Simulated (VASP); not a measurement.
Set up this calculation in VASP 6.6.1, as the native input.

- Task: single point
- Functional: PBEsol
- Potentials or basis: VASP PAW PBE potentials, release 64 (K_sv)
- Cutoff: 520 eV
- k mesh: 9 × 9 × 5
- Occupations: fermi-dirac, width 0.1 eV
- Spin: no spin polarisation
- Dipole correction: no
- Further INCAR settings: ALGO = Normal; EDIFF = 1e-07; NBANDS = 16

The structure of K lies in POSCAR:

```
K
1.0
    4.7623960200     -0.0793732670      0.0000000000
   -2.4499372757      4.1640425735      0.0000000000
    0.0000000000      0.0000000000      7.8299713200
K
2
Direct
    0.3333333333      0.6666666667      0.2500000000
    0.6666666667      0.3333333333      0.7500000000
```

One way to write it, as run:

INCAR

```
SYSTEM = K
PREC = Accurate
ENCUT = 520
EDIFF = 1E-7
ISMEAR = -1
SIGMA = 0.1
LREAL = .False.
LASPH = .True.
NELM = 60
ALGO = Normal
ISIF = 2
LWAVE = .False.
LCHARG = .False.
GGA = PS
NBANDS = 16
```

KPOINTS

```
regular mesh
0
Gamma
  9 9 5
  0 0 0
```

Potentials or basis: VASP PAW PBE potentials, release 64 (K_sv).

The run is started by

```console
$ cat potpaw_PBE.64/K_sv/POTCAR > POTCAR
$ mpirun -np 1 vasp_std > vasp.out
```

It gave:

```yaml
Pressure: -0.2 GPa
Largest_force: 0.007 eV/Å
Band_gap_on_the_k_mesh: zero (bands 9 and 10 overlap by 2.16 eV)
```

Caveat: the PAW data sets were made with another functional, which shifts forces and pressure a little.

Run time: 4 min on 1 thread of Intel Xeon 8259CL (shared host), peak memory 0.42 GiB.
